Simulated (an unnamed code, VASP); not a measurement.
**LiSi2 in VASP and in the unnamed code**

```
Li Si
1.0
     1.61384    2.79526    0.00000
    -4.84152    2.79526    0.00000
     0.00000   -1.86350    5.79366
Li Si
2 4
Direct
  0.00000 0.00000 0.00000
  0.50000 0.50000 0.00000
  0.18294 0.39431 0.36588
  0.68294 0.89431 0.36588
  0.31706 0.10569 0.63412
  0.81706 0.60569 0.63412
```

Alike in both runs: task single point; functional PBE; k mesh 8 × 4 × 8; occupations gaussian, width 0.1 eV; no spin polarisation.

|  | VASP | unnamed code |
| --- | --- | --- |
| version | VASP 6.6.1 | unnamed code |
| potentials or method | VASP PAW PBE potentials, release 64 (Li_sv, Si) | scalar-relativistic, plane waves, PAW |
| plane-wave cutoff (eV) | 520 | 420 |
| valence electrons in the cell | 22 | 22 |

The unnamed code gave:

| Property | Result |
| --- | --- |
| gap on the k mesh at the Fermi level (eV) | none |
| rms of the force components (eV/Å) | 0.052 |

Problem. Estimate VASP's values.

Solution. gap on the k mesh at the Fermi level (eV): none; rms of the force components (eV/Å): 0.050.

Atom by atom the forces differ by 0.009 eV/Å (rms over components). A gap of «none» marks a metal or a gap that the smearing closes. The functional is the same, so the differences come from potentials, cutoffs and numerics.

Noted on VASP's run: the cutoff is under 1.25 times that of the potentials, so the pressure is a little rough.

Run times:

|  | VASP | unnamed code |
| --- | --- | --- |
| wall time | not given | 7.7 s |
| run on | 1 core | 1 thread |
| processor | Intel Xeon 8259CL | Arm Neoverse V1 |
| launch command | `mpirun -np 1 vasp_std > vasp.out` | `dft run input.yaml --threads 1 --pin off --max-ram 2560MiB --backend cpu --events-out ev --progress --plain --runs-dir out` |

Each run was timed once on a host shared with other jobs, which can slow it. A run may also have computed things that aren't shown. The unnamed code was a development build.
